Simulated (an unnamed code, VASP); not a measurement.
# AlBP2 in VASP and in the unnamed code

File POSCAR:

```
AlBP2
1.0
    3.4921110810      0.0000000000      0.0000000000
    0.0000000000      3.4921110810      0.0000000000
    0.0000000000      0.0000000000      5.2135754130
B P Al
1 2 1
Direct
    0.0000000000      0.0000000000      0.0000000000
    0.0000000000      0.5000000000      0.2091361140
    0.5000000000      0.0000000000      0.7908638860
    0.5000000000      0.5000000000      0.5000000000
```

The input INCAR.step1:

```
PREC = Accurate
ENCUT = 520
ISMEAR = 0
SIGMA = 0.01
LREAL = F
LASPH = T
NELM = 100
NBANDS = 16
GGA = PE
ALGO = Normal
EDIFF = 1E-4
LWAVE = T
LCHARG = F
```

Contents of INCAR.step2:

```
PREC = Accurate
ENCUT = 520
EDIFF = 1E-7
ISMEAR = 0
SIGMA = 0.01
LREAL = F
LASPH = T
NELM = 100
ALGO = Normal
ISIF = 2
LWAVE = F
LCHARG = F
METAGGA = R2SCAN
LMIXTAU = T
NBANDS = 16
ISTART = 1
```

File KPOINTS:

```
Automatic mesh
0
Gamma
  6 6 4
```

Input for the unnamed code:

```yaml
crystal:
  lattice:
    - [3.492111081, 0.0, 0.0]
    - [0.0, 3.492111081, 0.0]
    - [0.0, 0.0, 5.213575413]
  atoms:
    - { symbol: B, position: [0.0, 0.0, 0.0] }
    - { symbol: P, position: [0.0, 0.5, 0.209136114] }
    - { symbol: Al, position: [0.5, 0.5, 0.5] }
    - { symbol: P, position: [0.5, 0.0, 0.790863886] }
kpoints:
  mp_grid: { grid: [6, 6, 4] }
hamiltonian:
  xc: r2scan
scf:
  occupations: { method: fixed }
  n_extra_bands: 5
output:
  forces: true
  stress: true
  eigenvalues: true
```

Alike in both runs: task single point; functional r2SCAN; k mesh 6 × 6 × 4; no spin polarisation.

|  | VASP | unnamed code |
| --- | --- | --- |
| version | VASP 6.6.1 | unnamed code |
| potentials or method | VASP PAW PBE potentials, release 64 (B, P, Al) | plane waves, PAW |
| plane-wave cutoff (eV) | 520 | 500 |
| occupations | gaussian, width 0.01 eV | fixed |
| valence electrons in the cell | 16 | 16 |

```csv
,VASP,unnamed code,unnamed code less VASP
gap on the k mesh at the Fermi level (eV),1.05,1.04,-0.008
pressure (GPa),-0.4,0.0,+0.39
rms of the force components (eV/Å),0.009,0.001,-0.0078
```

VASP's potentials were made for PBE, not for r2SCAN.

Time and hardware:

- unnamed code: 4 s of wall time on 2 threads of an Arm Neoverse V1, started by `dft run input.yaml --threads 2 --pin off --max-ram 2764MiB --backend cpu --events-out ev --progress --plain --runs-dir out`.

Each time is that of a single run on a shared host, so it is rough. A run may also have computed things that aren't shown. The unnamed code was a development build.
